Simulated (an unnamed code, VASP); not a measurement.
C in VASP and in the unnamed code

File INCAR:

```
SYSTEM = C
ALGO     = Normal         ! electronic algorithm
EDIFF    = 1E-7           ! SCF threshold, eV
ENCUT    = 520            ! plane-wave cutoff, eV
GGA      = PE             ! functional
ISIF     = 2              ! what is computed and relaxed
ISMEAR   = 0              ! smearing method
IVDW     = 12             ! dispersion correction
LASPH    = .True.         ! aspherical terms in the spheres
LCHARG   = .False.        ! write CHGCAR
LREAL    = .False.        ! projectors in reciprocal space
LWAVE    = .False.        ! write WAVECAR
NBANDS   = 11             ! bands
NELM     = 60             ! most SCF steps
PREC     = Accurate       ! precision mode
SIGMA    = 0.03           ! smearing width, eV
```

Contents of KPOINTS:

```
k-points
0
Gamma
  16 16 16
  0 0 0
```

The input POSCAR:

```
C
1.0
    0.0000000000      2.1895892675      3.4862287771
    1.2648346047      0.0000000000      3.4862287771
    1.2648346047      2.1895892675      0.0000000000
C
2
Direct
    0.1930543001      0.8069456999      0.1930543001
    0.8069456999      0.1930543001      0.8069456999
```

Input for the unnamed code:

```yaml
crystal:
  lattice:
    - [0.0, 2.1895892675, 3.4862287771]
    - [1.2648346047, 0.0, 3.4862287771]
    - [1.2648346047, 2.1895892675, 0.0]
  atoms:
    - { symbol: C, position: [0.1930543001, 0.8069456999, 0.1930543001] }
    - { symbol: C, position: [0.8069456999, 0.1930543001, 0.8069456999] }
basis:
  ecutwfc: 520.0
kpoints:
  mp_grid: { grid: [16, 16, 16] }
hamiltonian:
  xc: pbe
  pseudopotentials: { kind: paw, paw: { folder: soft_1 } }
  dispersion: d3bj
scf:
  occupations: { method: gaussian, width: 0.03 }
output:
  forces: true
  stress: true
  eigenvalues: true
```

Alike in both runs: task single point; functional PBE; dispersion D3(BJ); k mesh 16 × 16 × 16; occupations gaussian, width 0.03 eV; no spin polarisation.

|  | VASP | unnamed code |
| --- | --- | --- |
| version | VASP 6.6.1 | unnamed code |
| potentials or method | VASP PAW PBE potentials, release 64 (C) | scalar-relativistic, plane waves, PAW |
| plane-wave cutoff (eV) | 520 | 520 |
| valence electrons in the cell | 8 | 8 |

```tsv
	VASP	unnamed code	unnamed code less VASP
gap on the k mesh at the Fermi level (eV)	none	none	-
pressure (GPa)	-4.6	-4.8	-0.20
traceless stress, the component that is largest in VASP (GPa)	-9.68	-9.54	+0.146
rms of the force components (eV/Å)	4.029	4.023	-0.0065
```

Atom by atom the forces differ by 0.006 eV/Å (rms over components). A gap of «none» marks a metal or a gap that the smearing closes.

How long it took:

- unnamed code: 3 s of wall time on 1 thread of an AMD EPYC 9R45 (Zen 5), started by `dft run input.yaml --threads 1 --pin off --max-ram 2048MiB --backend cpu --events-out ev --progress --plain --runs-dir out`.

Each run was timed once on a shared host, so it is rough. A time includes anything else that the run computed. The unnamed code was a development build. These times show the scale of the cost.
